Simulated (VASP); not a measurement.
Set up this calculation in VASP 6.6.1, as the native input.

```
Task                               : single point
Functional                         : PBE0
Potentials or basis                : VASP PAW PBE potentials, release 64 (Hg, Te)
Cutoff                             : 520 eV
k mesh                             : 4 × 4 × 3
Occupations                        : fermi-dirac, width 0.05 eV
Spin                               : no spin polarisation
Dipole correction                  : no
Grid for exact exchange (PRECFOCK) : Normal
Further INCAR settings             : ALGO = Normal; EDIFF = 1e-06; NBANDS = 26
Share of exact exchange            : 0.25
```

HgTe:

```
Hg Te
1.0
     2.99252   -3.46693    0.00000
     2.99252    3.46693    0.00000
     0.00000    0.00000    5.79816
Hg Te
2 2
Direct
  0.65695 0.34305 0.25000
  0.34305 0.65695 0.75000
  0.21519 0.78481 0.25000
  0.78481 0.21519 0.75000
```

The input as run:

POSCAR

```
HgTe
1.0
    2.9925180000     -3.4669290000      0.0000000000
    2.9925180000      3.4669290000      0.0000000000
    0.0000000000      0.0000000000      5.7981570000
Hg Te
2 2
Direct
    0.6569500000      0.3430500000      0.2500000000
    0.3430500000      0.6569500000      0.7500000000
    0.2151910000      0.7848090000      0.2500000000
    0.7848090000      0.2151910000      0.7500000000
```

INCAR.step1

```
SYSTEM = HgTe
ALGO     = Normal         ! electronic algorithm
EDIFF    = 1E-5           ! SCF threshold, eV
ENCUT    = 520            ! plane-wave cutoff, eV
GGA      = PE             ! functional
ISIF     = 2              ! what is computed and relaxed
ISMEAR   = -1             ! smearing method
KPAR     = 4            
LASPH    = .TRUE.         ! aspherical terms in the spheres
LCHARG   = .FALSE.        ! write CHGCAR
LREAL    = .FALSE.        ! projectors in reciprocal space
LWAVE    = .TRUE.         ! write WAVECAR
NBANDS   = 26             ! bands
NELM     = 100            ! most SCF steps
PREC     = Accurate       ! precision mode
SIGMA    = 0.05           ! smearing width, eV
```

INCAR.step2

```
SYSTEM = HgTe
AEXX     = 0.25           ! exact-exchange fraction
ALGO     = Normal         ! electronic algorithm
EDIFF    = 1E-6           ! SCF threshold, eV
ENCUT    = 520            ! plane-wave cutoff, eV
GGA      = PE             ! functional
ISIF     = 2              ! what is computed and relaxed
ISMEAR   = -1             ! smearing method
ISTART   = 1            
KPAR     = 4            
LASPH    = .TRUE.         ! aspherical terms in the spheres
LCHARG   = .FALSE.        ! write CHGCAR
LHFCALC  = .TRUE.         ! exact exchange
LREAL    = .FALSE.        ! projectors in reciprocal space
LWAVE    = .FALSE.        ! write WAVECAR
NBANDS   = 26             ! bands
NELM     = 100            ! most SCF steps
PREC     = Accurate       ! precision mode
PRECFOCK = Normal       
SIGMA    = 0.05           ! smearing width, eV
```

KPOINTS

```
k-points
0
G
  4 4 3
  0 0 0
```

Potentials or basis: VASP PAW PBE potentials, release 64 (Hg, Te).

The run is started by

```sh
$ cat potpaw_PBE.64/Hg/POTCAR potpaw_PBE.64/Te/POTCAR > POTCAR
$ cp INCAR.step1 INCAR
$ mpirun -np 4 vasp_std > vasp.out
$ cp INCAR.step2 INCAR
$ mpirun -np 4 vasp_std > vasp.out
```

Results of the run:

```json
{"Pressure": "-1.8 GPa", "Largest force": "0.061 eV/Å", "Band gap on the k mesh": "zero (bands 18 and 19 overlap by 2.20 eV)"}
```

Caveat: the k points lie up to 0.36 Å⁻¹ apart, too coarse for converged energies and pressures of a metal; the PAW data sets were made with another functional, which shifts forces and pressure a little; spin-orbit coupling is left out, which moves the levels of the heavy elements.

Run time: 23 min on 4 MPI ranks on Intel(R) Xeon(R) Platinum 8259CL CPU @ 2.50GHz (Skylake/Cascade Lake), with other jobs on the host, peak memory 0.3 GiB a rank.
